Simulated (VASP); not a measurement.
# NbSe2I (P4/mmm) in VASP: further runs

NbSe2I is run at these levels: PBE; tasks: relaxation of cell and atoms.

Everything below comes from runs of VASP 6.6.1. Logs are shortened: lines on timing, memory, paths and dates and some standing lists are left out, and cuts for length are marked.

## Step 1: The cell of the first run

Symmetry: P4/mmm, No. 123, tetragonal system. The conventional cell has a = 4.346 Å, b = 4.346 Å, c = 5.946 Å, α = 90.00°, β = 90.00°, γ = 90.00°. Within 3.9 Å of Nb (site symmetry 4/mmm) lie 6 Se at 2.97 to 3.07 Å. Se (site symmetry 4/mmm) has 2 Nb at 2.97 Å and 4 I at 3.07 Å within 3.9 Å. Within 3.9 Å of Se (site symmetry 4/mmm) lie 2 I at 2.97 Å and 4 Nb at 3.07 Å. Within 3.9 Å of I (site symmetry 4/mmm) lie 6 Se at 2.97 to 3.07 Å.

The cell was generated, and may not be a known phase.

## Step 2: Relaxation of cell and atoms, PBE

INCAR reads:

```
SYSTEM = NbSe2I
  ALGO = Normal
  EDIFF = 1E-7
  EDIFFG = -0.08
  ENCUT = 500
  GGA = PE
  GGA_COMPAT = .False.
  IBRION = 2
  ISIF = 3
  ISMEAR = 0
  LASPH = .True.
  LCHARG = .False.
  LREAL = .False.
  LWAVE = .False.
  NELM = 120
  NELMIN = 4
  NSW = 36
  PREC = Accurate
  SIGMA = 0.15
```

KPOINTS reads:

```
k-points
0
Gamma
  3 3 3
  0 0 0
```

POSCAR reads:

```
NbSe2I
1.0
    4.3457781700      0.0000000000      0.0000000000
    0.0000000000      4.3457781700      0.0000000000
    0.0000000000      0.0000000000      5.9459715100
Nb Se I
1 2 1
Direct
    0.0000000000      0.0000000000      0.0000000000
    0.0000000000      0.0000000000      0.5000000000
    0.5000000000      0.5000000000      0.0000000000
    0.5000000000      0.5000000000      0.5000000000
```

Potentials or basis: VASP PAW PBE potentials, release 64 (Nb_sv, Se, I).

Run with:

```sh
$ cat potpaw_PBE.64/Nb_sv/POTCAR potpaw_PBE.64/Se/POTCAR potpaw_PBE.64/I/POTCAR > POTCAR
$ mpirun -np 1 vasp_std > vasp.out
```

OUTCAR:

```text
SYSTEM = NbSe2I
   EDIFF = 1E-7
   EDIFFG = -0.08
   ENCUT = 500
   GGA = PE
   IBRION = 2
   ISIF = 3
   ISMEAR = 0
   LASPH = .True.
   LREAL = .False.
   NELM = 120
   NELMIN = 4
   NSW = 36
   PREC = Accurate

 ion  position               nearest neighbor table
   1  0.000  0.000  0.000-
   2  0.000  0.000  0.500-   4 3.07   4 3.07   4 3.07   4 3.07
   3  0.500  0.500  0.000-   4 2.97   4 2.97
   4  0.500  0.500  0.500-   3 2.97   3 2.97   2 3.07   2 3.07   2 3.07   2 3.07

  LATTYP: Found a simple tetragonal cell.
 ALAT       =     4.3457781700
 C/A-ratio  =     1.3682179065

  Lattice vectors:

 A1 = (   4.3457781700,   0.0000000000,   0.0000000000)
 A2 = (   0.0000000000,   4.3457781700,   0.0000000000)
 A3 = (   0.0000000000,   0.0000000000,   5.9459715100)

Analysis of symmetry for initial positions (statically):
=====================================================================
 Subroutine PRICEL returns:
 Original cell was already a primitive cell.

 Routine SETGRP: Setting up the symmetry group for a
 simple tetragonal supercell.

 Subroutine GETGRP returns: Found 16 space group operations
 (whereof 16 operations were pure point group operations)
 out of a pool of 16 trial point group operations.

The static configuration has the point symmetry D_4h.

Analysis of symmetry for dynamics (positions and initial velocities):
=====================================================================
 Subroutine PRICEL returns:
 Original cell was already a primitive cell.

 Routine SETGRP: Setting up the symmetry group for a
 simple tetragonal supercell.

 Subroutine GETGRP returns: Found 16 space group operations
 (whereof 16 operations were pure point group operations)
 out of a pool of 16 trial point group operations.

The dynamic configuration has the point symmetry D_4h.

 Subroutine INISYM returns: Found 16 space group operations
 (whereof 16 operations are pure point group operations),
 and found     1 'primitive' translations

----------------------------------------------------------------------------------------

                                     Primitive cell

  volume of cell :     112.2944

  direct lattice vectors                    reciprocal lattice vectors
     4.345778170  0.000000000  0.000000000     0.230108386  0.000000000  0.000000000
     0.000000000  4.345778170  0.000000000     0.000000000  0.230108386  0.000000000
     0.000000000  0.000000000  5.945971510     0.000000000  0.000000000  0.168181095

  length of vectors
     4.345778170  4.345778170  5.945971510     0.230108386  0.230108386  0.168181095

  position of ions in fractional coordinates (direct lattice)
[... 50 lines left out ...]
   dimension x,y,z NGXF=    64 NGYF=   64 NGZF=   96
   ions per type =               1   2   1
   NGX,Y,Z   is equivalent  to a cutoff of  12.24, 12.24, 13.42 a.u.
   NGXF,Y,Z  is equivalent  to a cutoff of  24.48, 24.48, 26.84 a.u.
 SYSTEM =  NbSe2I
   PREC   = accura    normal or accurate (medium, high low for compatibility)
   ISTART =      0    job   : 0-new  1-cont  2-samecut
   ICHARG =      2    charge: 1-file 2-atom 10-const
   ISPIN  =      1    spin polarized calculation?
   LNONCOLLINEAR =      F non collinear calculations
   LSORBIT =      F    spin-orbit coupling
   LASPH  =      T    aspherical Exc in radial PAW
   ENCUT  =  500.0 eV  36.75 Ry    6.06 a.u.   7.92  7.92 10.84*2*pi/ulx,y,z
   NELM   =    120;   NELMIN=  4; NELMDL= -5     # of ELM steps
   EDIFF  = 0.1E-06   stopping-criterion for ELM
   LREAL  =      F    real-space projection
   EDIFFG = -.8E-01   stopping-criterion for IOM
   NSW    =     36    number of steps for IOM
   IBRION =      2    ionic relax: 0-MD 1-quasi-New 2-CG
   NFREE  =      1    steps in history (QN), initial steepest desc. (CG)
   ISIF   =      3    stress and relaxation
   ISYM   =      2    0-nonsym 1-usesym 2-fastsym
   POTIM  = 0.5000    time-step for ionic-motion
   TEBEG  =    0.0;   TEEND  =   0.0 temperature during run
   PSTRESS=    0.0 pullay stress
   NELECT =      32.0000    total number of electrons
   NUPDOWN=      -1.0000    fix difference up-down
   EMIN   =  10.00;   EMAX   =-10.00  energy-range for DOS
   EFERMI =   0.00;   METHOD = LEGACY
   ISMEAR =     0;   SIGMA  =   0.15  broadening in eV -4-tet -1-fermi 0-gaus
   EFERMI_NEDOS =   21; number of points for ismear=-14 and -15
   IALGO  =     38    algorithm
   IMIX   =      4    mixing-type and parameters
     AMIX     =   0.40;   BMIX     =  1.00
     AMIX_MAG =   1.60;   BMIX_MAG =  1.00
  volume/ion in A,a.u.               =      28.07       189.45
  Fermi-wavevector in a.u.,A,eV,Ry     =   1.077305  2.035812 15.790744  1.160587
  Thomas-Fermi vector in A             =   2.213214
   LORBIT       =      0    0 simple, 1 ext, 2 COOP (PROOUT), +10 PAW based schemes
   GGA     = PE    functional components
   LHFCALC =     F    Hartree Fock is set to
   AEXX    =    0.0000 exact exchange contribution
   IVDW    =     0    specifies the selected vdW correction
   LEPSILON=     F    determine dielectric tensor
   LRPA    =     F    only Hartree local field effects (RPA)
 conjugate gradient relaxation of ions
 non-spin polarized calculation
 Gauss-broadening in eV      SIGMA  =   0.15
  energy-cutoff  :      500.00
  volume of cell :      112.29
 maximum number of plane-waves:      2867
 NGX is ok and might be reduce to    32
   NGX = 15   NGY = 15   NGZ = 21

--------------------------------------- Ionic step        1  -------------------------------------------

 number of electron      32.0000001 magnetization

 Free energy of the ion-electron system (eV)
  ---------------------------------------------------
  ext. energy  EPLUGINS =         0.00000000
  ---------------------------------------------------
  free energy    TOTEN  =       -16.20869041 eV

  energy without entropy =      -16.09353880  energy(sigma->0) =      -16.15111461

 E-fermi :   5.1424     XC(G=0):  -9.5326

 val. band max:        5.1334589314   @ k =   0.3333   0.0000   0.3333
 cond. band min:       5.1554174807   @ k =   0.3333   0.0000   0.0000
 fundamental gap:      0.0219585493
 Fermi energy:         5.1423975125

 k-point     1 :       0.0000    0.0000    0.0000
  band No.  band energies     occupation
      1     -50.8789      2.00000
      2     -26.9030      2.00000
      3     -26.9030      2.00000
      4     -26.8345      2.00000
      5      -9.4834      2.00000
      6      -7.7057      2.00000
[... 316 lines left out ...]
--------------------------------------- Ionic step        6  -------------------------------------------

 number of electron      31.9999999 magnetization

 Free energy of the ion-electron system (eV)
  ---------------------------------------------------
  ext. energy  EPLUGINS =         0.00000000
  ---------------------------------------------------
  free energy    TOTEN  =       -16.76135741 eV

  energy without entropy =      -16.66398473  energy(sigma->0) =      -16.71267107

 E-fermi :   7.1602     XC(G=0): -10.2582

 val. band max:        7.1494243685   @ k =   0.3333   0.0000   0.0000
 cond. band min:       7.1618853493   @ k =   0.3333   0.3333   0.3333
 fundamental gap:      0.0124609807
 Fermi energy:         7.1602070824

 k-point     1 :       0.0000    0.0000    0.0000
  band No.  band energies     occupation
      1     -48.6708      2.00000
      2     -24.7175      2.00000
      3     -24.6954      2.00000
      4     -24.6954      2.00000
      5      -9.0032      2.00000
      6      -6.5810      2.00000
[... 158 lines left out ...]
  FREE ENERGIE OF THE ION-ELECTRON SYSTEM (eV)
  ---------------------------------------------------
  free  energy   TOTEN  =       -16.7613574099 eV

  energy  without entropy=      -16.6639847322  energy(sigma->0) =      -16.71267107

 reached required accuracy - stopping structural energy minimisation
```

It took 2.7 min on 1 thread of Intel Xeon 8481C, shared host; peak memory 0.23 GiB.

Results:

```
Free energy                           : -16.7614 eV
Relaxed volume                        : 24.01 Å³/atom
Relaxed cell                          : a = 4.022 Å, b = 4.022 Å, c = 5.937 Å, α = 90.00°, β = 90.00°, γ = 90.00°
Space group after relaxing (to 0.1 Å) : P4/mmm (No. 123)
Energy gained by relaxing             : 138.2 meV/atom
Ionic steps                           : 6
Pressure after relaxing               : -0.3 GPa
Band gap on the k mesh                : zero (bands 16 and 17 overlap by 0.32 eV)
```

The path:
| step | energy change (eV) | largest force (eV/Å) | pressure (GPa) | volume (Å³) |
| --- | --- | --- | --- | --- |
| 1 | 0.0000 | 0.0000 | -7.11 | 112.29 |
| 2 | -0.5160 | 0.0000 | 1.86 | 93.17 |
| 3 | -0.5213 | 0.0000 | 0.74 | 94.63 |
| 4 | -0.5516 | 0.0000 | 0.56 | 94.90 |
| 5 | -0.5516 | 0.0000 | 0.57 | 94.91 |
| 6 | -0.5527 | 0.0000 | -0.26 | 96.05 |

Final structure:
```
CELL_PARAMETERS angstrom
4.02225 0.00000 0.00000
0.00000 4.02225 0.00000
0.00000 0.00000 5.93692
ATOMIC_POSITIONS crystal
Nb 0.00000 0.00000 0.00000
Se 0.00000 0.00000 0.50000
Se 0.50000 0.50000 0.00000
I 0.50000 0.50000 0.50000
```

Caveat: the k points lie up to 0.52 Å⁻¹ apart in the final cell; spin-orbit coupling is left out, which moves the levels of the heavy elements.

## Step 3: Relaxation of cell and atoms, PBE

This run uses another cell than the first one, of 26.32 Å³/atom.

INCAR reads:

```
SYSTEM = NbSe2I
ALGO = Normal
EDIFF = 1E-7
EDIFFG = -0.08
ENCUT = 500
GGA = PE
GGA_COMPAT = .False.
IBRION = 2
ISIF = 3
ISMEAR = 0
LASPH = .True.
LCHARG = .False.
LREAL = .False.
LWAVE = .False.
NELM = 120
NELMIN = 4
NSW = 36
PREC = Accurate
SIGMA = 0.15
```

KPOINTS is that of step 2.

POSCAR reads:

```
NbSe2I
1.0
    5.0108653100      0.0000000000      0.0000000000
    0.0000000000      5.0108653100      0.0000000000
    0.0000000000      0.0000000000      4.1931872900
Nb Se I
1 2 1
Direct
    0.5000000000      0.5000000000      0.5000000000
    0.5000000000      0.0000000000      0.0000000000
    0.0000000000      0.5000000000      0.0000000000
    0.0000000000      0.0000000000      0.0000000000
```

Potentials or basis: VASP PAW PBE potentials, release 64 (Nb_sv, Se, I).

Run with:

```sh
$ cat potpaw_PBE.64/Nb_sv/POTCAR potpaw_PBE.64/Se/POTCAR potpaw_PBE.64/I/POTCAR > POTCAR
$ mpirun -np 1 vasp_std > vasp.out
```

Wall time 6.2 min (1 thread of Intel Xeon 8481C, shared host); peak memory 0.25 GiB.

Results (log left out):

| Property | Result |
| --- | --- |
| Free energy | -17.1189 eV |
| Relaxed volume | 24.44 Å³/atom |
| Relaxed cell | a = 6.040 Å, b = 6.040 Å, c = 2.680 Å, α = 90.00°, β = 90.00°, γ = 90.00° |
| Space group after relaxing (to 0.1 Å) | P4/mmm (No. 123) |
| Energy gained by relaxing | 1069.0 meV/atom |
| Ionic steps | 18 |
| Pressure after relaxing | 0.2 GPa |
| Band gap on the k mesh | zero (bands 16 and 17 overlap by 1.58 eV) |

Stress tensor (GPa, compression positive):
```
-0.01  0.00  0.00
 0.00 -0.01  0.00
 0.00  0.00  0.52
```

Step by step:
| step | energy change (eV) | largest force (eV/Å) | pressure (GPa) | volume (Å³) |
| --- | --- | --- | --- | --- |
| 1 | 0.0000 | 0.0000 | 6.46 | 105.29 |
| 2 | -1.6400 | 0.0000 | -6.49 | 120.12 |
| 3 | -1.6364 | 0.0000 | -6.02 | 119.20 |
| 4 | -2.3726 | 0.0000 | -3.49 | 104.63 |
| 5 | -2.8544 | 0.0000 | 1.48 | 93.49 |
| 6 | -1.0514 | 0.0000 | 48.16 | 71.82 |
| 7 | -2.9211 | 0.0000 | 2.79 | 91.66 |
| 8 | -3.3825 | 0.0000 | 14.77 | 81.65 |
| 9 | -3.2779 | 0.0000 | 7.78 | 86.12 |
| 10 | -3.3977 | 0.0000 | 12.13 | 83.10 |
| 11 | -3.4841 | 0.0000 | 16.30 | 81.52 |
| 12 | -3.4889 | 0.0000 | 15.47 | 81.79 |
| 13 | -3.6687 | 0.0000 | 13.22 | 83.51 |
| 14 | -4.0579 | 0.0000 | 7.30 | 88.79 |
| 15 | -4.2648 | 0.0000 | -0.96 | 99.90 |
| 16 | -4.2749 | 0.0000 | 0.10 | 98.02 |
| 17 | -4.2751 | 0.0000 | 0.30 | 97.68 |
| 18 | -4.2758 | 0.0000 | 0.17 | 97.77 |

Final structure:
```xyz
4
Lattice="6.0396 0.0000 0.0000 0.0000 6.0396 0.0000 0.0000 0.0000 2.6803" Properties=species:S:1:pos:R:3 pbc="T T T"
Nb    3.0198    3.0198    1.3401
Se    3.0198    0.0000    0.0000
Se    6.0396    3.0198    0.0000
I     6.0396    0.0000    0.0000
```

Levels at points of the mesh, in eV from the Fermi level:
| k point | band 11 | band 12 | band 13 | band 14 | band 15 | band 16 | band 17 | band 18 | band 19 | band 20 |
| --- | --- | --- | --- | --- | --- | --- | --- | --- | --- | --- |
| (0.00, 0.00, 0.00) | -3.95 | -3.37 | -1.05 | -0.22 | -0.15 | 0.24 | 0.24 | 2.76 | 2.76 | 3.36 |

Caveat: the k points lie up to 0.78 Å⁻¹ apart in the final cell, too coarse for converged energies and pressures of a metal; a cell axis changed by over 15 % at a fixed basis, so the end point is rough; spin-orbit coupling is left out, which moves the levels of the heavy elements.

The gap in the log of VASP goes by the Fermi energy; the results here count the filled bands.